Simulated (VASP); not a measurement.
# Al2Pt (Pmmm) in VASP: single point with PBE

Aim: the single point of Al2Pt with PBE.

All numbers are computed with VASP 6.6.1; they aren't measurements. Logs are shortened: lines on timing, memory, paths and dates and some standing lists are left out, and cuts for length are marked.

## 1. The cell of the first run

The structure is orthorhombic, space group Pmmm (No. 47). The conventional cell has a = 2.765 Å, b = 3.881 Å, c = 5.748 Å, α = 90.00°, β = 90.00°, γ = 90.00°. Al (site symmetry mm2) has 2 Pt at 2.48 Å and 4 Al at 2.65 to 3.10 Å within 3.3 Å. Within 3.3 Å of Pt (site symmetry mmm) lie 4 Al at 2.48 Å and 2 Pt at 2.76 Å.

The cell was generated, and may not be a known phase.

## 2. Single point, PBE

File INCAR:

```
PREC = Accurate
ENCUT = 500
EDIFF = 1E-6
ISMEAR = 0
SIGMA = 0.2
LREAL = False
LASPH = True
NELM = 120
ALGO = Normal
ISIF = 2
LWAVE = False
LCHARG = True
GGA = PE
LELF = True
LVHAR = True
NBANDS = 25
GGA_COMPAT = False
```

File KPOINTS:

```
Automatic mesh
0
Gamma
  4 3 4
```

File POSCAR:

```
Al2Pt
1.0
    5.5290001886      0.0000000000      0.0000000000
    0.0000000000      5.7482004933      0.0000000000
    0.0000000000      0.0000000000      3.8807063816
Al Pt
4 2
Direct
    0.4999995130      0.2304818914      0.6147758373
    0.5000004870      0.7695181086      0.6147758373
   -0.0000004870      0.7695181086      0.6147758373
    1.0000004870      0.2304818914      0.6147758373
    0.0000000000      0.5000000000      0.1147629954
    0.5000000000      0.5000000000      0.1147629954
```

Potentials or basis: VASP PAW PBE potentials, release 64 (Al, Pt).

Run with:

```
$ cat potpaw_PBE.64/Al/POTCAR potpaw_PBE.64/Pt/POTCAR > POTCAR
$ mpirun -np 1 vasp_std > vasp.out
```

OUTCAR:

```text
PREC = Accurate
   ENCUT = 500
   EDIFF = 1E-6
   ISMEAR = 0
   LREAL = False
   LASPH = True
   NELM = 120
   ISIF = 2
   GGA = PE

 ion  position               nearest neighbor table
   1  0.500  0.230  0.615-   6 2.48   6 2.48   2 2.65   4 2.76   4 2.76   2 3.10
   2  0.500  0.770  0.615-   6 2.48   6 2.48   1 2.65   3 2.76   3 2.76   1 3.10
   3  1.000  0.770  0.615-   5 2.48   5 2.48   4 2.65   2 2.76   2 2.76   4 3.10
   4  0.000  0.230  0.615-   5 2.48   5 2.48   3 2.65   1 2.76   1 2.76   3 3.10
   5  0.000  0.500  0.115-   3 2.48   4 2.48   3 2.48   4 2.48   6 2.76   6 2.76
   6  0.500  0.500  0.115-   1 2.48   2 2.48   1 2.48   2 2.48   5 2.76   5 2.76

  LATTYP: Found a simple orthorhombic cell.
 ALAT       =     3.8807063816
 B/A-ratio  =     1.4247406644
 C/A-ratio  =     1.4812253049

  Lattice vectors:

 A1 = (   0.0000000000,   0.0000000000,   3.8807063816)
 A2 = (   5.5290001886,   0.0000000000,   0.0000000000)
 A3 = (   0.0000000000,   5.7482004933,   0.0000000000)

Analysis of symmetry for initial positions (statically):
=====================================================================
 Subroutine PRICEL returns following result:

  LATTYP: Found a simple orthorhombic cell.
 ALAT       =     2.7645000943
 B/A-ratio  =     1.4037642428
 C/A-ratio  =     2.0792911185

  Lattice vectors:

 A1 = (  -2.7645000943,   0.0000000000,   0.0000000000)
 A2 = (   0.0000000000,   0.0000000000,   3.8807063816)
 A3 = (   0.0000000000,   5.7482004933,   0.0000000000)

   2 primitive cells build up your supercell.

 Routine SETGRP: Setting up the symmetry group for a
 simple orthorhombic supercell.

 Subroutine GETGRP returns: Found  4 space group operations
 (whereof  4 operations were pure point group operations)
 out of a pool of  8 trial point group operations.

The static configuration has the point symmetry C_2v.

Analysis of symmetry for dynamics (positions and initial velocities):
=====================================================================
 Subroutine PRICEL returns following result:

  LATTYP: Found a simple orthorhombic cell.
 ALAT       =     2.7645000943
 B/A-ratio  =     1.4037642428
 C/A-ratio  =     2.0792911185

  Lattice vectors:

 A1 = (  -2.7645000943,   0.0000000000,   0.0000000000)
 A2 = (   0.0000000000,   0.0000000000,   3.8807063816)
 A3 = (   0.0000000000,   5.7482004933,   0.0000000000)

   2 primitive cells build up your supercell.

 Routine SETGRP: Setting up the symmetry group for a
 simple orthorhombic supercell.

 Subroutine GETGRP returns: Found  4 space group operations
 (whereof  4 operations were pure point group operations)
 out of a pool of  8 trial point group operations.

The dynamic configuration has the point symmetry C_2v.

 Subroutine INISYM returns: Found  4 space group operations
 (whereof  4 operations are pure point group operations),
 and found     2 'primitive' translations

----------------------------------------------------------------------------------------

                                     Primitive cell

  volume of cell :      61.6679

  direct lattice vectors                    reciprocal lattice vectors
    -2.764500094  0.000000000  0.000000000    -0.361729053  0.000000000  0.000000000
     0.000000000  0.000000000  3.880706382     0.000000000  0.000000000  0.257685045
     0.000000000  5.748200493  0.000000000     0.000000000  0.173967488  0.000000000

  length of vectors
     2.764500094  3.880706382  5.748200493     0.361729053  0.257685045  0.173967488

  position of ions in fractional coordinates (direct lattice)
     0.000000974  0.614775837  0.230481891
     0.999999026  0.614775837  0.769518109
     0.000000000  0.114762995  0.500000000

  ion indices of the primitive-cell ions
   primitive index   ion index
                 1           1
                 2           2
                 3           6

----------------------------------------------------------------------------------------

 KPOINTS: Automatic mesh

Automatic generation of k-mesh.
 Grid dimensions read from file:
 generate k-points for:    4    3    4

 Generating k-lattice:

  Cartesian coordinates                     Fractional coordinates (reciprocal lattice)
     0.045216132  0.000000000  0.000000000     0.250000000  0.000000000  0.000000000
     0.000000000  0.057989163  0.000000000     0.000000000  0.333333333  0.000000000
     0.000000000  0.000000000  0.064421261     0.000000000  0.000000000  0.250000000

  Length of vectors
     0.045216132  0.057989163  0.064421261

  Shift w.r.t. Gamma in fractional coordinates (k-lattice)
     0.000000000  0.000000000  0.000000000

 Subroutine IBZKPT returns following result:
 ===========================================

 Found     18 irreducible k-points:

 Following reciprocal coordinates:
            Coordinates               Weight
  0.000000  0.000000  0.000000      1.000000
  0.250000  0.000000  0.000000      2.000000
  0.500000  0.000000  0.000000      1.000000
  0.000000  0.333333  0.000000      2.000000
  0.250000  0.333333  0.000000      4.000000
  0.500000  0.333333  0.000000      2.000000
[... 10 lines left out ...]
  0.250000  0.333333  0.500000      4.000000
  0.500000  0.333333  0.500000      2.000000
   k-points           NKPTS =     18   k-points in BZ     NKDIM =     18   number of bands    NBANDS=     25
   number of dos      NEDOS =    301   number of ions     NIONS =      6
   total plane-waves  NPLWV =  47040
   dimension x,y,z NGX =    40 NGY =   42 NGZ =   28
   dimension x,y,z NGXF=    80 NGYF=   84 NGZF=   56
   ions per type =               4   2
   NGX,Y,Z   is equivalent  to a cutoff of  12.03, 12.15, 11.99 a.u.
   NGXF,Y,Z  is equivalent  to a cutoff of  24.05, 24.29, 23.99 a.u.
 SYSTEM =  unknown system
   PREC   = accura    normal or accurate (medium, high low for compatibility)
   ISTART =      0    job   : 0-new  1-cont  2-samecut
   ICHARG =      2    charge: 1-file 2-atom 10-const
   ISPIN  =      1    spin polarized calculation?
   LNONCOLLINEAR =      F non collinear calculations
   LSORBIT =      F    spin-orbit coupling
   LASPH  =      T    aspherical Exc in radial PAW
   ENCUT  =  500.0 eV  36.75 Ry    6.06 a.u.  10.08 10.48  7.08*2*pi/ulx,y,z
   NELM   =    120;   NELMIN=  2; NELMDL= -5     # of ELM steps
   EDIFF  = 0.1E-05   stopping-criterion for ELM
   LREAL  =      F    real-space projection
   EDIFFG = 0.1E-04   stopping-criterion for IOM
   NSW    =      0    number of steps for IOM
   IBRION =     -1    ionic relax: 0-MD 1-quasi-New 2-CG
   NFREE  =      0    steps in history (QN), initial steepest desc. (CG)
   ISIF   =      2    stress and relaxation
   ISYM   =      2    0-nonsym 1-usesym 2-fastsym
   POTIM  = 0.5000    time-step for ionic-motion
   TEBEG  =    0.0;   TEEND  =   0.0 temperature during run
   PSTRESS=    0.0 pullay stress
   NELECT =      32.0000    total number of electrons
   NUPDOWN=      -1.0000    fix difference up-down
   EMIN   =  10.00;   EMAX   =-10.00  energy-range for DOS
   EFERMI =   0.00;   METHOD = LEGACY
   ISMEAR =     0;   SIGMA  =   0.20  broadening in eV -4-tet -1-fermi 0-gaus
   EFERMI_NEDOS =   21; number of points for ismear=-14 and -15
   IALGO  =     38    algorithm
   IMIX   =      4    mixing-type and parameters
     AMIX     =   0.40;   BMIX     =  1.00
     AMIX_MAG =   1.60;   BMIX_MAG =  1.00
  volume/ion in A,a.u.               =      20.56       138.72
  Fermi-wavevector in a.u.,A,eV,Ry     =   1.044147  1.973152 14.833661  1.090243
  Thomas-Fermi vector in A             =   2.178887
   LORBIT       =      0    0 simple, 1 ext, 2 COOP (PROOUT), +10 PAW based schemes
   GGA     = PE    functional components
   LHFCALC =     F    Hartree Fock is set to
   AEXX    =    0.0000 exact exchange contribution
   IVDW    =     0    specifies the selected vdW correction
   LEPSILON=     F    determine dielectric tensor
   LRPA    =     F    only Hartree local field effects (RPA)
 non-spin polarized calculation
 Gauss-broadening in eV      SIGMA  =   0.20
  energy-cutoff  :      500.00
  volume of cell :      123.34
 maximum number of plane-waves:      3158
   NGX = 21   NGY = 21   NGZ = 15

 number of electron      31.9999998 magnetization

 Free energy of the ion-electron system (eV)
  ---------------------------------------------------
  ext. energy  EPLUGINS =         0.00000000
  ---------------------------------------------------
  free energy    TOTEN  =       -28.01598222 eV

  energy without entropy =      -27.98867681  energy(sigma->0) =      -28.00232951

 E-fermi :   5.9599     XC(G=0):  -9.8818

 val. band max:        5.8759265189   @ k =   0.2500   0.3333   0.0000
 cond. band min:       6.0326565462   @ k =   0.2500   0.0000   0.5000
 fundamental gap:      0.1567300274
 Fermi energy:         5.9599263824

 k-point     1 :       0.0000    0.0000    0.0000
  band No.  band energies     occupation
      1      -3.3628      2.00000
      2      -0.1701      2.00000
      3       0.7380      2.00000
      4       1.0624      2.00000
      5       1.3544      2.00000
      6       1.6881      2.00000
[... 17 lines left out ...]
     24      12.4436      0.00000
     25      13.0213      0.00000

 k-point     2 :       0.2500    0.0000    0.0000
  band No.  band energies     occupation
      1      -3.0592      2.00000
      2      -0.9858      2.00000
      3       0.9479      2.00000
      4       1.5080      2.00000
      5       1.5097      2.00000
      6       1.7649      2.00000
[... 17 lines left out ...]
     24      12.5962      0.00000
     25      12.6279      0.00000

 k-point     3 :       0.5000    0.0000    0.0000
  band No.  band energies     occupation
      1      -2.2034      2.00000
      2      -2.2034      2.00000
      3       1.4330      2.00000
      4       1.4330      2.00000
      5       1.7711      2.00000
      6       1.7711      2.00000
[... 384 lines left out ...]
 k-point    17 :       0.2500    0.3333    0.5000
  band No.  band energies     occupation
      1      -0.9646      2.00000
      2       0.0529      2.00000
      3       0.5846      2.00000
      4       0.7865      2.00000
      5       0.9899      2.00000
      6       1.8751      2.00000
[... 17 lines left out ...]
     24      11.1459      0.00000
     25      11.8134      0.00000

 k-point    18 :       0.5000    0.3333    0.5000
  band No.  band energies     occupation
      1      -0.2636      2.00000
      2      -0.2636      2.00000
      3       0.4983      2.00000
      4       0.4983      2.00000
      5       1.7691      2.00000
      6       1.7691      2.00000
[... 17 lines left out ...]
     24      11.6809      0.00000
     25      12.8660      0.00000

------------------------ aborting loop because EDIFF is reached ----------------------------------------

  FORCE on cell =-STRESS in cart. coord.  units (eV):
  Direction    XX          YY          ZZ          XY          YZ          ZX
  --------------------------------------------------------------------------------------
  -------------------------------------------------------------------------------------
  Total       -0.5840225      0.2045387     -0.1165877      0.0000000      0.0000000      0.0000000
  in kB       -7.5866640      2.6570326     -1.5145167      0.0000000      0.0000000      0.0000000
  external PRESSURE =      -2.1480494 kB  Pullay stress =       0.0000000 kB

 VOLUME and BASIS-vectors are now :
 -----------------------------------------------------------------------------
  energy-cutoff  :      500.00
  volume of cell :      123.34
      direct lattice vectors                 reciprocal lattice vectors
     5.529000189  0.000000000  0.000000000     0.180864526  0.000000000  0.000000000
     0.000000000  5.748200493  0.000000000     0.000000000  0.173967488  0.000000000
     0.000000000  0.000000000  3.880706382     0.000000000  0.000000000  0.257685045

 POSITION                                       TOTAL-FORCE (eV/Angst)
 -----------------------------------------------------------------------------------
      2.76450      1.32486      2.38576         0.000000      0.016523     -0.000226
      2.76450      4.42334      2.38576         0.000000     -0.016523     -0.000226
      5.52900      4.42334      2.38576         0.000000     -0.016523     -0.000226
      0.00000      1.32486      2.38576         0.000000      0.016523     -0.000226
      0.00000      2.87410      0.44536         0.000000     -0.000000      0.000452
      2.76450      2.87410      0.44536         0.000000      0.000000      0.000452
 -----------------------------------------------------------------------------------
    total drift:                               -0.000000      0.000000     -0.000038

  FREE ENERGIE OF THE ION-ELECTRON SYSTEM (eV)
  ---------------------------------------------------
  free  energy   TOTEN  =       -28.0159822225 eV

  energy  without entropy=      -27.9886768057  energy(sigma->0) =      -28.00232951
```

It took 36 s on 1 thread of Intel Xeon 8259CL, shared host; peak memory 0.22 GiB.

What came out:

* Free energy: -28.0160 eV
* Pressure: -0.2 GPa
* Largest force: 0.017 eV/Å
* Band gap on the k mesh: zero (bands 16 and 17 overlap by 1.48 eV)

Forces in eV/Å, atoms in the order of the input:
```
Al   0.000  0.017  0.000
Al   0.000 -0.017  0.000
Al   0.000 -0.017  0.000
Al   0.000  0.017  0.000
Pt   0.000  0.000  0.000
Pt   0.000  0.000  0.000
```

Stress tensor (GPa, compression positive):
```
-0.76  0.00  0.00
 0.00  0.27  0.00
 0.00  0.00 -0.15
```

Levels at points of the mesh, in eV from the Fermi level:
| k point | band 14 | band 15 | band 16 | band 17 | band 18 | band 19 |
| --- | --- | --- | --- | --- | --- | --- |
| (0.00, 0.00, 0.00) | -1.36 | -0.56 | 0.16 | 0.69 | 1.56 | 2.02 |
| (0.50, 0.00, 0.00) | -1.80 | -1.64 | -1.64 | 2.23 | 2.23 | 2.34 |
| (0.00, 0.00, 0.50) | -1.33 | -0.71 | -0.68 | 0.23 | 0.67 | 0.68 |
| (0.50, 0.00, 0.50) | -2.71 | -1.05 | -1.05 | 0.45 | 0.45 | 1.17 |

Caveat: the k points lie up to 0.40 Å⁻¹ apart, too coarse for converged energies and pressures of a metal; spin-orbit coupling is left out, which moves the levels of the heavy elements.

The gap in the log of VASP goes by the Fermi energy; the results here count the filled bands.